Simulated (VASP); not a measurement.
Write the native input for VASP 6.6.1 that does the following.

```
Task                   : relaxation of cell and atoms
Functional             : PBE
Potentials or basis    : VASP PAW PBE potentials, release 64 (Al, N)
Cutoff                 : 600 eV
k mesh                 : 10 × 10 × 10
Occupations            : gaussian, width 0.02 eV
Spin                   : no spin polarisation
Dipole correction      : no
Further INCAR settings : ALGO = Normal; EDIFF = 1e-07; IBRION = 2; EDIFFG = -0.002; NSW = 100; ISIF = 3
```

The structure of AlN lies in POSCAR:

```
AlN
1.0
    0.0000000000      2.1839935600      2.1839935600
    2.1839935600      0.0000000000      2.1839935600
    2.1839935600      2.1839935600      0.0000000000
Al N
1 1
Direct
    0.0000000000      0.0000000000      0.0000000000
    0.2500000000      0.2500000000      0.2500000000
```

These files were run (other wordings do the same):

INCAR

```
SYSTEM = AlN
  PREC = Accurate
  ENCUT = 600
  EDIFF = 1E-7
  ISMEAR = 0
  SIGMA = 0.02
  LREAL = .False.
  LASPH = .True.
  NELM = 120
  ALGO = Normal
  ISIF = 3
  LWAVE = .False.
  LCHARG = .False.
  GGA = PE
  IBRION = 2
  NSW = 100
  EDIFFG = -0.002
  GGA_COMPAT = .False.
  NELMIN = 4
```

KPOINTS

```
regular mesh
0
Gamma
  10 10 10
  0 0 0
```

Potentials or basis: VASP PAW PBE potentials, release 64 (Al, N).

Launch:

```bash
$ cat potpaw_PBE.64/Al/POTCAR potpaw_PBE.64/N/POTCAR > POTCAR
$ mpirun -np 1 vasp_std > vasp.out
```

Results of the run:

| Property | Result |
| --- | --- |
| Relaxed volume | 10.65 Å³/atom |
| Relaxed cell | a = 3.112 Å, b = 3.112 Å, c = 3.112 Å, α = 60.00°, β = 60.00°, γ = 60.00° |
| Space group after relaxing (to 0.1 Å) | F-43m (No. 216) |
| Energy gained by relaxing | 3.2 meV/atom |
| Ionic steps | 3 |
| Pressure after relaxing | 0.0 GPa |
| Band gap on the k mesh | 3.31 eV (least direct gap 4.00 eV) |

Run time: 28 s on 1 thread of Intel Xeon 8481C, with other jobs on the host, peak memory 0.16 GiB.
